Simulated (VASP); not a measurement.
# Zn4HSe4 (a cell with a defect) in VASP: notebook

Zn4HSe4 (a cell with a defect) is run at these levels: LDA; tasks: single point.

Program: VASP 6.6.1. These are calculated values, not measurements. Logs are shortened: lines on timing, memory, paths and dates and some standing lists are left out, and cuts for length are marked.

**1. The cell of the first run**

The cell holds a defect, 9 atoms: a = 5.631 Å, b = 5.631 Å, c = 6.596 Å, α = 115.27°, β = 115.27°, γ = 90.00°.

**2. Single point, LDA**

File INCAR:

```
PREC = Accurate
ENCUT = 520
EDIFF = 1E-6
ISMEAR = 0
SIGMA = 0.05
LREAL = False
LASPH = True
NELM = 60
ALGO = Normal
ISIF = 2
LWAVE = False
LCHARG = False
GGA = CA
NELECT = 72.0
NBANDS = 46
```

File KPOINTS:

```
Automatic mesh
0
Gamma
  6 6 6
```

File POSCAR:

```
Zn4HSe4
1.0
   -3.9820046754     -3.9820046754      0.0000000000
   -3.9820046754      3.9820046754      0.0000000000
    3.9820046754      0.0000000000     -5.2585263399
Zn Se H
4 4 1
Direct
    1.0000000000      1.0000000000      1.0000000000
    0.5000000000      0.5000000000      1.0000000000
    1.0000000000      0.5000000000      1.0000000000
    0.5000000000      1.0000000000      1.0000000000
    0.1101682683      0.6101682683      0.7203365366
    0.6101682683      0.1101682683      0.7203365366
    0.8898317317      0.8898317317      0.2796634634
    0.3898317317      0.3898317317      0.2796634634
    1.1249792674      0.1249792674      0.4088740959
```

Potentials or basis: VASP PAW LDA potentials, release 64 (Zn, Se, H).

Command:

```bash
cat potpaw_LDA.64/Zn/POTCAR potpaw_LDA.64/Se/POTCAR potpaw_LDA.64/H/POTCAR > POTCAR
mpirun -np 1 vasp_std > vasp.out
```

OUTCAR:

```text
PREC = Accurate
   ENCUT = 520
   EDIFF = 1E-6
   ISMEAR = 0
   LREAL = False
   LASPH = True
   NELM = 60
   ISIF = 2
   GGA = CA
   NELECT = 72.0

 ion  position               nearest neighbor table
   1  0.000  0.000  0.000-   5 2.48   6 2.48   7 2.48   8 2.48   3 2.82   4 2.82   3 2.82   4 2.82

   2  0.500  0.500  0.000-   5 2.48   6 2.48   7 2.48   8 2.48   3 2.82   4 2.82   4 2.82   3 2.82

   3  0.000  0.500  0.000-   5 2.48   6 2.48   7 2.48   8 2.48   1 2.82   2 2.82   1 2.82   2 2.82

   4  0.500  0.000  0.000-   5 2.48   6 2.48   7 2.48   8 2.48   1 2.82   2 2.82   2 2.82   1 2.82

   5  0.110  0.610  0.720-   1 2.48   2 2.48   3 2.48   4 2.48
   6  0.610  0.110  0.720-   1 2.48   2 2.48   3 2.48   4 2.48
   7  0.890  0.890  0.280-   9 1.52   2 2.48   3 2.48   4 2.48   1 2.48
   8  0.390  0.390  0.280-   1 2.48   2 2.48   3 2.48   4 2.48
   9  0.125  0.125  0.409-   7 1.52

  LATTYP: Found a body centered tetragonal cell.
 ALAT       =     5.6314050174
 C/A-ratio  =     1.8675717068

  Lattice vectors:

 A1 = (   0.0000000000,  -3.9820046754,   5.2585263399)
 A2 = (   0.0000000000,   3.9820046754,   5.2585263399)
 A3 = (  -3.9820046754,   0.0000000000,  -5.2585263399)

Analysis of symmetry for initial positions (statically):
=====================================================================
 Subroutine PRICEL returns:
 Original cell was already a primitive cell.

 Routine SETGRP: Setting up the symmetry group for a
 body centered tetragonal supercell.

 Subroutine GETGRP returns: Found  2 space group operations
 (whereof  2 operations were pure point group operations)
 out of a pool of 16 trial point group operations.

The static configuration has the point symmetry C_1h.

Analysis of symmetry for dynamics (positions and initial velocities):
=====================================================================
 Subroutine PRICEL returns:
 Original cell was already a primitive cell.

 Routine SETGRP: Setting up the symmetry group for a
 body centered tetragonal supercell.

 Subroutine GETGRP returns: Found  2 space group operations
 (whereof  2 operations were pure point group operations)
 out of a pool of 16 trial point group operations.

The dynamic configuration has the point symmetry C_1h.

 Subroutine INISYM returns: Found  2 space group operations
 (whereof  2 operations are pure point group operations),
 and found     1 'primitive' translations

----------------------------------------------------------------------------------------

                                     Primitive cell

  volume of cell :     166.7622

  direct lattice vectors                    reciprocal lattice vectors
    -3.982004675 -3.982004675  0.000000000    -0.125564895 -0.125564895 -0.095083673
    -3.982004675  3.982004675  0.000000000    -0.125564895  0.125564895 -0.095083673
     3.982004675  0.000000000 -5.258526340     0.000000000  0.000000000 -0.190167346

  length of vectors
     5.631405017  5.631405017  6.596094337     0.201429866  0.201429866  0.190167346

  position of ions in fractional coordinates (direct lattice)
     0.000000000  0.000000000  0.000000000
     0.500000000  0.500000000  0.000000000
     0.000000000  0.500000000  0.000000000
     0.500000000  0.000000000  0.000000000
     0.110168268  0.610168268  0.720336537
     0.610168268  0.110168268  0.720336537
     0.889831732  0.889831732  0.279663463
     0.389831732  0.389831732  0.279663463
     0.124979267  0.124979267  0.408874096

  ion indices of the primitive-cell ions
   primitive index   ion index
                 1           1
                 2           2
                 3           3
                 4           4
                 5           5
                 6           6
                 7           7
                 8           8
                 9           9

----------------------------------------------------------------------------------------

 KPOINTS: Automatic mesh

Automatic generation of k-mesh.
 Grid dimensions read from file:
 generate k-points for:    6    6    6

 Generating k-lattice:

  Cartesian coordinates                     Fractional coordinates (reciprocal lattice)
    -0.020927483 -0.020927483 -0.015847279     0.166666667  0.000000000  0.000000000
    -0.020927483  0.020927483 -0.015847279     0.000000000  0.166666667  0.000000000
     0.000000000  0.000000000 -0.031694558     0.000000000  0.000000000  0.166666667

  Length of vectors
     0.033571644  0.033571644  0.031694558

  Shift w.r.t. Gamma in fractional coordinates (k-lattice)
     0.000000000  0.000000000  0.000000000

 Subroutine IBZKPT returns following result:
 ===========================================

 Found     68 irreducible k-points:

 Following reciprocal coordinates:
            Coordinates               Weight
  0.000000  0.000000  0.000000      1.000000
  0.166667  0.000000  0.000000      4.000000
  0.000000 -0.166667  0.166667      4.000000
  0.333333  0.000000 -0.000000      4.000000
  0.000000 -0.333333  0.333333      4.000000
  0.500000  0.000000  0.000000      2.000000
[... 16 lines left out ...]
 -0.166667  0.166667  0.000000      2.000000
  0.166667  0.166667 -0.166667      2.000000
 [... further k-points ...]
   k-points           NKPTS =     68   k-points in BZ     NKDIM =     68   number of bands    NBANDS=     46
   number of dos      NEDOS =    301   number of ions     NIONS =      9
   total plane-waves  NPLWV =  88200
   dimension x,y,z NGX =    42 NGY =   42 NGZ =   50
   dimension x,y,z NGXF=    84 NGYF=   84 NGZF=  100
   ions per type =               4   4   1
   NGX,Y,Z   is equivalent  to a cutoff of  12.40, 12.40, 12.60 a.u.
   NGXF,Y,Z  is equivalent  to a cutoff of  24.80, 24.80, 25.20 a.u.
 SYSTEM =  unknown system
   PREC   = accura    normal or accurate (medium, high low for compatibility)
   ISTART =      0    job   : 0-new  1-cont  2-samecut
   ICHARG =      2    charge: 1-file 2-atom 10-const
   ISPIN  =      1    spin polarized calculation?
   LNONCOLLINEAR =      F non collinear calculations
   LSORBIT =      F    spin-orbit coupling
   LASPH  =      T    aspherical Exc in radial PAW
   ENCUT  =  520.0 eV  38.22 Ry    6.18 a.u.  10.47 10.47 12.26*2*pi/ulx,y,z
   NELM   =     60;   NELMIN=  2; NELMDL= -5     # of ELM steps
   EDIFF  = 0.1E-05   stopping-criterion for ELM
   LREAL  =      F    real-space projection
   EDIFFG = 0.1E-04   stopping-criterion for IOM
   NSW    =      0    number of steps for IOM
   IBRION =     -1    ionic relax: 0-MD 1-quasi-New 2-CG
   NFREE  =      0    steps in history (QN), initial steepest desc. (CG)
   ISIF   =      2    stress and relaxation
   ISYM   =      2    0-nonsym 1-usesym 2-fastsym
   POTIM  = 0.5000    time-step for ionic-motion
   TEBEG  =    0.0;   TEEND  =   0.0 temperature during run
   PSTRESS=    0.0 pullay stress
   NELECT =      72.0000    total number of electrons
   NUPDOWN=      -1.0000    fix difference up-down
   EMIN   =  10.00;   EMAX   =-10.00  energy-range for DOS
   EFERMI =   0.00;   METHOD = LEGACY
   ISMEAR =     0;   SIGMA  =   0.05  broadening in eV -4-tet -1-fermi 0-gaus
   EFERMI_NEDOS =   21; number of points for ismear=-14 and -15
   IALGO  =     38    algorithm
   IMIX   =      4    mixing-type and parameters
     AMIX     =   0.40;   BMIX     =  1.00
     AMIX_MAG =   1.60;   BMIX_MAG =  1.00
  volume/ion in A,a.u.               =      18.53       125.04
  Fermi-wavevector in a.u.,A,eV,Ry     =   1.237333  2.338220 20.830412  1.530992
  Thomas-Fermi vector in A             =   2.371904
   LORBIT       =      0    0 simple, 1 ext, 2 COOP (PROOUT), +10 PAW based schemes
   GGA     = CA    functional components
   LHFCALC =     F    Hartree Fock is set to
   AEXX    =    0.0000 exact exchange contribution
   IVDW    =     0    specifies the selected vdW correction
   LEPSILON=     F    determine dielectric tensor
   LRPA    =     F    only Hartree local field effects (RPA)
 non-spin polarized calculation
 Gauss-broadening in eV      SIGMA  =   0.05
  energy-cutoff  :      520.00
  volume of cell :      166.76
 maximum number of plane-waves:      4555
 NGX is ok and might be reduce to    42

 number of electron      72.0000030 magnetization

 Free energy of the ion-electron system (eV)
  ---------------------------------------------------
  ext. energy  EPLUGINS =         0.00000000
  ---------------------------------------------------
  free energy    TOTEN  =       -33.30170282 eV

  energy without entropy =      -33.30170282  energy(sigma->0) =      -33.30170282

 E-fermi :   2.6909     XC(G=0): -10.1443

 val. band max:        2.4346463296   @ k =   0.0000   0.0000   0.0000
 cond. band min:       3.3282714331   @ k =   0.0000   0.0000   0.0000
 fundamental gap:      0.8936251035
 Fermi energy:         2.6908932980

 k-point     1 :       0.0000    0.0000    0.0000
  band No.  band energies     occupation
      1     -11.9864      2.00000
      2     -10.5981      2.00000
      3      -9.9816      2.00000
      4      -9.8653      2.00000
      5      -5.4249      2.00000
      6      -5.0423      2.00000
[... 38 lines left out ...]
     45       7.9966      0.00000
     46       8.0848      0.00000

 k-point     2 :       0.1667    0.0000    0.0000
  band No.  band energies     occupation
      1     -11.9295      2.00000
      2     -10.6113      2.00000
      3     -10.0280      2.00000
      4      -9.9010      2.00000
      5      -5.4057      2.00000
      6      -5.0201      2.00000
[... 38 lines left out ...]
     45       8.0872      0.00000
     46       8.3031      0.00000

 k-point     3 :       0.0000   -0.1667    0.1667
  band No.  band energies     occupation
      1     -11.9336      2.00000
      2     -10.6034      2.00000
      3     -10.0269      2.00000
      4      -9.9024      2.00000
      5      -5.3974      2.00000
      6      -5.0215      2.00000
[... 38 lines left out ...]
     45       8.0653      0.00000
     46       8.2727      0.00000

 k-point     4 :       0.3333    0.0000   -0.0000
  band No.  band energies     occupation
      1     -11.8034      2.00000
      2     -10.6170      2.00000
      3     -10.1632      2.00000
      4      -9.9690      2.00000
      5      -5.3753      2.00000
      6      -4.9822      2.00000
[... 920 lines left out ...]
     45       8.3129      0.00000
     46       8.8010      0.00000

 k-point    23 :      -0.1667    0.1667    0.0000
  band No.  band energies     occupation
      1     -11.9060      2.00000
      2     -10.5995      2.00000
      3     -10.0633      2.00000
      4      -9.9044      2.00000
      5      -5.3883      2.00000
      6      -4.9816      2.00000
[... 38 lines left out ...]
     45       7.9984      0.00000
     46       8.4269      0.00000

 k-point    24 :       0.1667    0.1667   -0.1667
  band No.  band energies     occupation
      1     -11.9009      2.00000
      2     -10.6153      2.00000
      3     -10.0602      2.00000
      4      -9.9028      2.00000
      5      -5.3542      2.00000
      6      -4.9853      2.00000
[... 38 lines left out ...]
     45       8.0312      0.00000
     46       8.5270      0.00000

 [... further k-points ...]
[... 5 lines left out ...]
  --------------------------------------------------------------------------------------
  -------------------------------------------------------------------------------------
  Total       -5.8034052     -6.8399708     -6.3045303      0.0000000      0.0000000      0.0220447
  in kB      -55.7565500    -65.7154147    -60.5711384      0.0000000      0.0000000      0.2117960
  external PRESSURE =     -60.6810343 kB  Pullay stress =       0.0000000 kB

 VOLUME and BASIS-vectors are now :
 -----------------------------------------------------------------------------
  energy-cutoff  :      520.00
  volume of cell :      166.76
      direct lattice vectors                 reciprocal lattice vectors
    -3.982004675 -3.982004675  0.000000000    -0.125564895 -0.125564895 -0.095083673
    -3.982004675  3.982004675  0.000000000    -0.125564895  0.125564895 -0.095083673
     3.982004675  0.000000000 -5.258526340     0.000000000  0.000000000 -0.190167346

 POSITION                                       TOTAL-FORCE (eV/Angst)
 -----------------------------------------------------------------------------------
      0.00000      0.00000      0.00000        -0.458364      0.000000      0.709181
     -3.98200      0.00000      0.00000         1.032848      0.000000      0.827123
     -1.99100      1.99100      0.00000        -0.061955     -0.300546      0.202011
     -1.99100     -1.99100      0.00000        -0.061955      0.300546      0.202011
      0.00000      1.99100     -3.78791        -0.147000     -0.134609     -0.248785
      0.00000     -1.99100     -3.78791        -0.147000      0.134609     -0.248785
     -5.97301      0.00000     -1.47062         0.189482      0.000000     -0.807907
     -1.99100      0.00000     -1.47062        -0.186992      0.000000     -0.266431
      0.63280      0.00000     -2.15008        -0.159064      0.000000     -0.368418
 -----------------------------------------------------------------------------------
    total drift:                                0.000024     -0.000000      0.000865

  FREE ENERGIE OF THE ION-ELECTRON SYSTEM (eV)
  ---------------------------------------------------
  free  energy   TOTEN  =       -33.3017028204 eV

  energy  without entropy=      -33.3017028204  energy(sigma->0) =      -33.30170282
```

Wall time 13 min (1 thread of Intel Xeon (Emerald Rapids), shared host); peak memory 0.52 GiB.

Results:

- Free energy: -33.3017 eV
- Largest force: 1.323 eV/Å

Forces on the atoms (eV/Å):
```
Zn  -0.458  0.000  0.709
Zn   1.033  0.000  0.827
Zn  -0.062 -0.301  0.202
Zn  -0.062  0.301  0.202
Se  -0.147 -0.135 -0.249
Se  -0.147  0.135 -0.249
Se   0.189  0.000 -0.808
Se  -0.187  0.000 -0.266
H   -0.159  0.000 -0.368
```

Caveat: the cell carries a net charge on a neutralising background, which shifts energy and pressure; the cell is charged against a uniform background, so pressure and absolute levels hang on convention.

[end of part 1 of 2]
